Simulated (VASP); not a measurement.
Input of a VASP 6.6.1 run:

The input INCAR:

```
  PREC = Accurate
  ENCUT = 450
  EDIFF = 1E-7
  ISMEAR = 0
  SIGMA = 0.03
  LREAL = F
  LASPH = T
  NELM = 120
  ALGO = Normal
  ISIF = 2
  LWAVE = F
  LCHARG = F
  LDIPOL = T
  IDIPOL = 3
  DIPOL = 0.5 0.5 0.500
  GGA = PE
  IBRION = 2
  NSW = 80
  EDIFFG = -0.01
  GGA_COMPAT = F
  NELMIN = 4
  NELMDL = -8
```

KPOINTS

```
regular mesh
0
Gamma
  9 9 1
```

Contents of POSCAR:

```
Si
1.0
    3.8676348682      0.0000000000      0.0000000000
   -1.9338173838      3.3494700895      0.0000000000
    0.0000000000      0.0000000000     17.9474065657
Si
4
Direct
    0.0000000000      0.0000000000      0.3900284966
    0.6666670000      0.3333330000      0.4340170979
    0.6666670000      0.3333330000      0.5659829021
    0.3333330000      0.6666670000      0.6099715034
```

Potentials or basis: VASP PAW PBE potentials, release 64 (Si).

The run is started by

```console
$ cat potpaw_PBE.64/Si/POTCAR > POTCAR
$ mpirun -np 1 vasp_std > vasp.out
```

Task: Estimate the band gap on the k mesh.

Result: Zero (filled and empty bands touch).

Task: Estimate the energy gained by relaxing.

Result: 27.1 meV/atom.

The path:
```tsv
step	energy change (eV)	largest force (eV/Å)	pressure (GPa)
1	0.0000	1.1172	-0.50
2	-0.0958	0.3107	-0.37
3	-0.1080	0.0325	-0.27
4	-0.1081	0.0229	-0.27
5	-0.1081	0.0186	-0.26
6	-0.1083	0.0115	-0.24
7	-0.1083	0.0152	-0.20
8	-0.1083	0.0102	-0.21
9	-0.1083	0.0007	-0.22
```

Run time: the PBE relaxation behind this (4 atoms in its input) took 4 min of wall time on one MPI rank of Intel Xeon (Emerald Rapids). The host was shared with other jobs, which can slow a run.
